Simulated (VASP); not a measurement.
Runs of VASP 6.6.1 on Au. The structure is that of space group P6_3/mmc (No. 194), or close to it. The cells are those of the table. This isn't the form of Au at room conditions, which is fcc.

```csv
cell,gap on the mesh (eV),pressure (GPa)
"a = 2.755, b = 2.755, c = 5.124 Å, angles 90.0, 90.0, 120.0°, 2 atoms",none,(b)
"a = 2.755, b = 2.755, c = 5.002 Å, angles 90.0, 90.0, 120.0°, 2 atoms",none,8.5
"a = 2.755, b = 2.755, c = 4.636 Å, angles 90.0, 90.0, 120.0°, 2 atoms",none,26.1
"a = 2.827, b = 2.827, c = 4.758 Å, angles 90.0, 90.0, 120.0°, 2 atoms",none,(a)
"a = 3.045, b = 3.045, c = 5.002 Å, angles 90.0, 90.0, 120.0°, 2 atoms",none,-17.6
```

Alike in all rows: task single point; level PBEsol; potentials or basis VASP PAW PBE potentials, release 64 (Au); no spin polarisation; k mesh 18 × 18 × 10; cutoff (eV) 520; smearing gaussian 0.15 eV.

Question: Estimate the missing entries.

Answer: (a) 6.0; (b) 5.0.

Caveats: the PAW data sets were made with another functional, which shifts forces and pressure a little; spin-orbit coupling is left out, which moves the levels of the heavy elements; the cell stands under pressure (at least some runs); the stress differs along the axes, from -3 to 9 GPa (at least some runs); the stress differs along the axes, from 1 to 12 GPa (at least some runs); the cell stands under tension (at least some runs).

A k mesh can miss the band edges, and the runs leave out spin-orbit coupling on Au.

A gap of «none» marks levels without a gap at the run's occupations.

Run times: 5 timed runs behind this (PBEsol single point; inputs of 2 atoms) took 72 s to 2 min of wall time each (median 90 s), on one MPI rank of AMD EPYC 7R13 (Zen 3). Launch command: `mpirun -np 1 vasp_std > vasp.out`. The hosts were shared, so the times are rough.
